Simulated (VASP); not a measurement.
Write the native input for VASP 6.6.1 that does the following.

```
Task                               : single point
Functional                         : HSE06
Potentials or basis                : VASP PAW PBE potentials, release 64 (Sn_d, Se)
Cutoff                             : 520 eV
k mesh                             : 4 × 4 × 4
Occupations                        : fermi-dirac, width 0.02 eV
Spin                               : non-collinear spin, zero start, spin-orbit coupling
Starting moments                   : [[0.0, 0.0, 0.0], [0.0, 0.0, 0.0]] μB
Dipole correction                  : no
Grid for exact exchange (PRECFOCK) : Normal
Further INCAR settings             : ALGO = Normal; EDIFF = 1e-07; NBANDS = 32
Share of exact exchange            : 0.25
Screening parameter                : 0.2079 1/Å
```

The system is SnSe.

```
Sn Se
1.0
     0.00000    2.98489    2.98489
     2.98489    0.00000    2.98489
     2.98489    2.98489    0.00000
Sn Se
1 1
Direct
  0.00000 0.00000 0.00000
  0.50000 0.50000 0.50000
```

The input as run:

POSCAR

```
SnSe
1.0
    0.0000000000      2.9848894932      2.9848894932
    2.9848894932      0.0000000000      2.9848894932
    2.9848894932      2.9848894932      0.0000000000
Sn Se
1 1
Direct
    0.0000000000      0.0000000000      0.0000000000
    0.5000000000      0.5000000000      0.5000000000
```

INCAR.step1

```
PREC = Accurate ; ENCUT = 520
EDIFF = 1E-5 ; ISMEAR = -1
SIGMA = 0.02 ; LREAL = False
LASPH = True ; NELM = 150
ALGO = Normal ; ISIF = 2
LWAVE = True ; LCHARG = False
MAGMOM = 0 0 0 0 0 0 ; LORBIT = 11
LSORBIT = True ; GGA_COMPAT = False
LORBMOM = True ; GGA = PE
NBANDS = 32 ; KPAR = 2
```

INCAR.step2

```
PREC = Accurate ; ENCUT = 520
EDIFF = 1E-7 ; ISMEAR = -1
SIGMA = 0.02 ; LREAL = False
LASPH = True ; NELM = 150
ALGO = Normal ; ISIF = 2
LWAVE = False ; LCHARG = False
MAGMOM = 0 0 0 0 0 0 ; LORBIT = 11
LSORBIT = True ; GGA_COMPAT = False
LORBMOM = True ; GGA = PE
LHFCALC = True ; HFSCREEN = 0.2079
PRECFOCK = Normal ; ISTART = 1
NBANDS = 32 ; KPAR = 2
```

KPOINTS

```
regular mesh
0
Gamma
  4 4 4
```

Potentials or basis: VASP PAW PBE potentials, release 64 (Sn_d, Se).

Run with:

```bash
$ cat potpaw_PBE.64/Sn_d/POTCAR potpaw_PBE.64/Se/POTCAR > POTCAR
$ cp INCAR.step1 INCAR
$ mpirun -np 2 vasp_ncl > vasp.out
$ cp INCAR.step2 INCAR
$ mpirun -np 2 vasp_ncl > vasp.out
```

It gave:

```yaml
Pressure: -0.6 GPa
Net_moment: 0.00 μB per cell
Valence_electrons_inside_the_program's_atomic_spheres: Sn 12.07; Se 3.85
```

Caveat: the k points lie up to 0.46 Å⁻¹ apart; the PAW data sets were made with another functional, which shifts forces and pressure a little.

Wall time 20 min on 2 MPI ranks on Intel(R) Xeon(R) Platinum 8375C CPU @ 2.90GHz (Ice Lake), with other jobs on the host, peak memory 0.43 GiB a rank.
